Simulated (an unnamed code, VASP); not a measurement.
**Two plane-wave programs on ZnS**

File INCAR:

```
SYSTEM = ZnS
  PREC = Accurate
  ENCUT = 520
  EDIFF = 1E-7
  ISMEAR = 0
  SIGMA = 0.05
  LREAL = .FALSE.
  LASPH = .TRUE.
  NELM = 60
  ALGO = Normal
  ISIF = 2
  LWAVE = .FALSE.
  LCHARG = .FALSE.
  GGA = PE
  NBANDS = 66
```

File KPOINTS:

```
Automatic mesh
0
G
  5 7 3
  0 0 0
```

Contents of POSCAR:

```
ZnS
1.0
    5.4431279699      0.0000000000      0.0000000000
    0.0000000000      2.7215639849     -2.7215639849
    0.0000000000      7.9525599204      7.9525599204
Zn S
6 6
Direct
    0.5000000000      0.5000000000      0.0855391125
    0.0000000000      0.0000000000      0.2566515601
    0.5000000000      0.5000000000      0.4277640077
    0.0000000000      0.0000000000      0.5988764553
    0.5000000000      0.5000000000      0.7699889028
    0.0000000000      0.0000000000      0.9411013504
    0.7500000000      0.0000000000      0.4277640077
    0.2500000000      0.5000000000      0.5988764553
    0.7500000000      0.0000000000      0.7699889028
    0.2500000000      0.5000000000      0.9411013504
    0.7500000000      0.0000000000      0.0855391125
    0.2500000000      0.5000000000      0.2566515601
```

Input for the unnamed code:

```yaml
crystal:
  lattice:
    - [5.4431279699, 0.0, 0.0]
    - [0.0, 2.7215639849, -2.7215639849]
    - [0.0, 7.9525599204, 7.9525599204]
  atoms:
    - { symbol: Zn, position: [0.5, 0.5, 0.0855391125] }
    - { symbol: Zn, position: [0.0, 0.0, 0.2566515601] }
    - { symbol: Zn, position: [0.5, 0.5, 0.4277640077] }
    - { symbol: Zn, position: [0.0, 0.0, 0.5988764553] }
    - { symbol: Zn, position: [0.5, 0.5, 0.7699889028] }
    - { symbol: Zn, position: [0.0, 0.0, 0.9411013504] }
    - { symbol: S, position: [0.75, 0.0, 0.4277640077] }
    - { symbol: S, position: [0.25, 0.5, 0.5988764553] }
    - { symbol: S, position: [0.75, 0.0, 0.7699889028] }
    - { symbol: S, position: [0.25, 0.5, 0.9411013504] }
    - { symbol: S, position: [0.75, 0.0, 0.0855391125] }
    - { symbol: S, position: [0.25, 0.5, 0.2566515601] }
basis:
  ecutwfc: 420
kpoints:
  mp_grid: { grid: [5, 7, 3] }
hamiltonian:
  xc: pbe
scf:
  occupations: { method: gaussian, width: 0.05 }
output:
  forces: true
  stress: true
  eigenvalues: true
```

Alike in both runs: task single point; functional PBE; k mesh 5 × 7 × 3; occupations gaussian, width 0.05 eV; no spin polarisation.

|  | VASP | unnamed code |
| --- | --- | --- |
| version | VASP 6.6.1 | unnamed code |
| potentials or method | VASP PAW PBE potentials, release 64 (Zn, S) | scalar-relativistic, plane waves, PAW |
| plane-wave cutoff (eV) | 520 | 420 |
| valence electrons in the cell | 108 | 108 |

The unnamed code gave:

| Quantity | Value |
| --- | --- |
| gap on the k mesh at the Fermi level (eV) | 2.03 |
| least direct gap on the mesh (eV) | 2.03 |
| pressure (GPa) | 2.8 |
| traceless stress, the component that is largest in VASP (GPa) | 2.46 |
| rms of the force components (eV/Å) | 0.679 |

Q: Which values does VASP return?

A: gap on the k mesh at the Fermi level (eV): 2.03; least direct gap on the mesh (eV): 2.03; pressure (GPa): 2.9; traceless stress, the component that is largest in VASP (GPa): 2.46; rms of the force components (eV/Å): 0.682.

Atom by atom the forces differ by 0.003 eV/Å (rms over components).

Time and hardware:

|  | unnamed code | VASP |
| --- | --- | --- |
| wall time | 16 s | not given |
| run on | 2 threads | 1 core |
| processor | Arm Neoverse V2 | Intel Xeon Platinum 8259CL (Skylake/Cascade Lake) |
| launch command | `dft run input.yaml --threads 2 --pin off --max-ram 5120MiB --backend cpu --events-out ev --progress --plain --runs-dir out` | `mpirun -np 1 vasp_std > vasp.out` |

Each time is that of a single run on a host shared with other jobs, which can slow it. A time includes anything else that the run computed. The unnamed code was a development build. These times show the scale of the cost.
